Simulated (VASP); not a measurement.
A run of VASP 6.6.1 is set up as follows.

File INCAR:

```
ALGO = Normal
DIPOL = 0.5 0.5 0.500
EDIFF = 1E-6
ENCUT = 400
GGA = PE
GGA_COMPAT = F
IDIPOL = 3
ISIF = 2
ISMEAR = 0
IVDW = 12
LASPH = T
LCHARG = T
LDIPOL = T
LELF = T
LREAL = F
LVACPOTAV = T
LVHAR = T
LWAVE = F
NBANDS = 20
NELM = 120
NELMDL = -8
PREC = Accurate
SIGMA = 0.02
```

The input KPOINTS:

```
k-points
0
Gamma
  9 9 1
```

Contents of POSCAR:

```
Te2Mo
1.0
    3.5750000000      0.0000000000      0.0000000000
   -1.7875000000      3.0960408185      0.0000000000
    0.0000000000      0.0000000000     32.0000000000
Mo Te
1 2
Direct
    0.0000000000      0.0000000000      0.5000000000
    0.3333333333      0.6666666667      0.5538125000
    0.3333333333      0.6666666667      0.4461875000
```

Potentials or basis: VASP PAW PBE potentials, release 64 (Mo_sv, Te).

Run with:

```sh
$ cat potpaw_PBE.64/Mo_sv/POTCAR potpaw_PBE.64/Te/POTCAR > POTCAR
$ mpirun -np 1 vasp_std > vasp.out
```

Question: Predict the band gap on the k mesh.

Answer: 0.94 eV.

Question: Predict the largest force.

Answer: 1.049 eV/Å.

Question: What does it give for the dispersion energy per atom?

Answer: -0.393 eV.

Forces in eV/Å, atoms in the order of the input:
```
Mo   0.000  0.000  0.000
Te   0.000  0.000  1.049
Te   0.000  0.000 -1.049
```

Caveat: spin-orbit coupling is left out, which moves the levels of the heavy elements.

Cost: the PBE+D3(BJ) single point behind this (3 atoms in its input) took 3.8 min of wall time on one MPI rank of Intel Xeon 8259CL. The host was shared with other jobs.
